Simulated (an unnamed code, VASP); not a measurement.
Two plane-wave programs on Ir

INCAR

```
ALGO = Normal ; EDIFF = 1E-7
ENCUT = 520 ; GGA = CA
ISIF = 2 ; ISMEAR = 0
LASPH = True ; LCHARG = False
LREAL = False ; LWAVE = False
NBANDS = 10 ; NELM = 60
PREC = Accurate ; SIGMA = 0.15
```

The input KPOINTS:

```
k-points
0
Gamma
  22 22 22
```

The input POSCAR:

```
Ir
1.0
    0.0000000000      1.8569751089      2.0060902101
    1.8569751089      0.0000000000      2.0060902101
    1.8569751089      1.8569751089      0.0000000000
Ir
1
Direct
    0.0000000000      0.0000000000      0.0000000000
```

Input for the unnamed code:

```yaml
crystal:
  lattice:
    - [0.0, 1.8569751089, 2.0060902101]
    - [1.8569751089, 0.0, 2.0060902101]
    - [1.8569751089, 1.8569751089, 0.0]
  atoms:
    - { symbol: Ir, position: [0.0, 0.0, 0.0] }
basis:
  ecutwfc: 420
kpoints:
  mp_grid: { grid: [22, 22, 22] }
hamiltonian:
  xc: lda
  pseudopotentials: { kind: paw, paw: { folder: soft_1 } }
scf:
  occupations: { method: gaussian, width: 0.15 }
output:
  forces: true
  stress: true
  eigenvalues: true
```

Alike in both runs: task single point; functional LDA; k mesh 22 × 22 × 22; occupations gaussian, width 0.15 eV; no spin polarisation.

|  | VASP | unnamed code |
| --- | --- | --- |
| version | VASP 6.6.1 | unnamed code |
| potentials or method | VASP PAW LDA potentials, release 64 (Ir), cutoff 520 eV | scalar-relativistic, plane waves, PAW |
| valence electrons in the cell | 9 | 17 |

```tsv
	VASP	unnamed code	unnamed code less VASP
gap on the k mesh at the Fermi level (eV)	none	none	-
pressure (GPa)	4.4	1.7	-2.62
traceless stress, the component that is largest in VASP (GPa)	-20.74	-20.79	-0.052
```

LDA's correlation is that of Perdew and Zunger in VASP and of Perdew and Wang (1992) in the unnamed code. A gap of «none» marks a metal or a gap that the smearing closes. VASP's potentials hold 9 valence electrons a cell and the unnamed code's 17, so a difference there can come from the potentials and not from the codes.

Neither program's run includes spin-orbit coupling.

Time and hardware:

|  | unnamed code | VASP |
| --- | --- | --- |
| wall time | 9 s | not given |
| run on | 1 thread | 1 core |
| processor | Intel Xeon Platinum 8223CL (Skylake/Cascade Lake) | Intel Xeon 6975P-C (Granite Rapids) |
| launch command | `dft run input.yaml --threads 1 --pin off --max-ram 2048MiB --backend cpu --events-out ev --progress --plain --runs-dir out` | `mpirun -np 1 vasp_std > vasp.out` |

Each time is that of a single run on a shared host, so it is rough. A time includes anything else that the run computed. The unnamed code was a development build.
